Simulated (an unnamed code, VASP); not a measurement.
**One calculation of Rb3Zn2, two programs**

INCAR

```
PREC = Accurate
ENCUT = 500
EDIFF = 1E-6
ISMEAR = 0
SIGMA = 0.1
LREAL = F
LASPH = T
NELM = 120
ALGO = Normal
ISIF = 2
LWAVE = F
LCHARG = F
GGA = PE
NBANDS = 34
GGA_COMPAT = F
```

Contents of KPOINTS:

```
Automatic mesh
0
Gamma
  3 3 2
```

File POSCAR:

```
Rb3Zn2
1.0
    5.9854417901      0.0000000000      0.0000000000
   -2.9927208950      5.1835446431      0.0000000000
    0.0000000000      0.0000000000      8.0931448105
Rb Zn
3 2
Direct
    0.3333333333      0.6666666667      0.6639384558
    0.6666666667      0.3333333333      0.3360615442
    0.0000000000      0.0000000000      0.0000000000
    0.3333333333      0.6666666667      0.1140054004
    0.6666666667      0.3333333333      0.8859945996
```

Input for the unnamed code:

```yaml
crystal:
  lattice:
    - [5.9854417901, 0.0, 0.0]
    - [-2.992720895, 5.1835446431, 0.0]
    - [0.0, 0.0, 8.0931448105]
  atoms:
    - { symbol: Rb, position: [0.3333333333, 0.6666666667, 0.6639384558] }
    - { symbol: Rb, position: [0.6666666667, 0.3333333333, 0.3360615442] }
    - { symbol: Rb, position: [0.0, 0.0, 0.0] }
    - { symbol: Zn, position: [0.3333333333, 0.6666666667, 0.1140054004] }
    - { symbol: Zn, position: [0.6666666667, 0.3333333333, 0.8859945996] }
basis:
  ecutwfc: 420
kpoints:
  mp_grid: { grid: [3, 3, 2] }
hamiltonian:
  xc: pbe
scf:
  occupations: { method: gaussian, width: 0.1 }
  lower_state_search: "off"
output:
  forces: true
  stress: true
  eigenvalues: true
```

Change from the starting cell: species swapped into the Mg2Sb3 type (P-3m1, No. 164).

Alike in both runs: task single point; functional PBE; k mesh 3 × 3 × 2; occupations gaussian, width 0.1 eV; no spin polarisation.

|  | VASP | unnamed code |
| --- | --- | --- |
| version | VASP 6.6.1 | unnamed code |
| potentials or method | VASP PAW PBE potentials, release 64 (Rb_sv, Zn) | scalar-relativistic, plane waves, PAW |
| plane-wave cutoff (eV) | 500 | 420 |
| valence electrons in the cell | 51 | 51 |

The unnamed code gave:

| Property | Result |
| --- | --- |
| gap on the k mesh at the Fermi level (eV) | none |
| pressure (GPa) | 0.4 |
| traceless stress, the component that is largest in VASP (GPa) | 0.21 |
| rms of the force components (eV/Å) | 0.036 |

Q: Estimate VASP's values.

A: gap on the k mesh at the Fermi level (eV): none; pressure (GPa): 0.4; traceless stress, the component that is largest in VASP (GPa): 0.21; rms of the force components (eV/Å): 0.037.

Atom by atom the forces differ by 0.001 eV/Å (rms over components). A gap of «none» marks a metal or a gap that the smearing closes.

The k mesh is coarse, so the values compare programs but aren't converged.

Cost of the runs:

- unnamed code: 3.4 s of wall time on 1 thread of an Arm Neoverse V1, started by `dft run input.yaml --threads 1 --pin off --max-ram 2560MiB --backend cpu --events-out ev --progress --plain --runs-dir out`.

Each time is that of a single run on a host shared with other jobs, which can slow it. A run may also have computed things that aren't shown. The unnamed code was a development build.
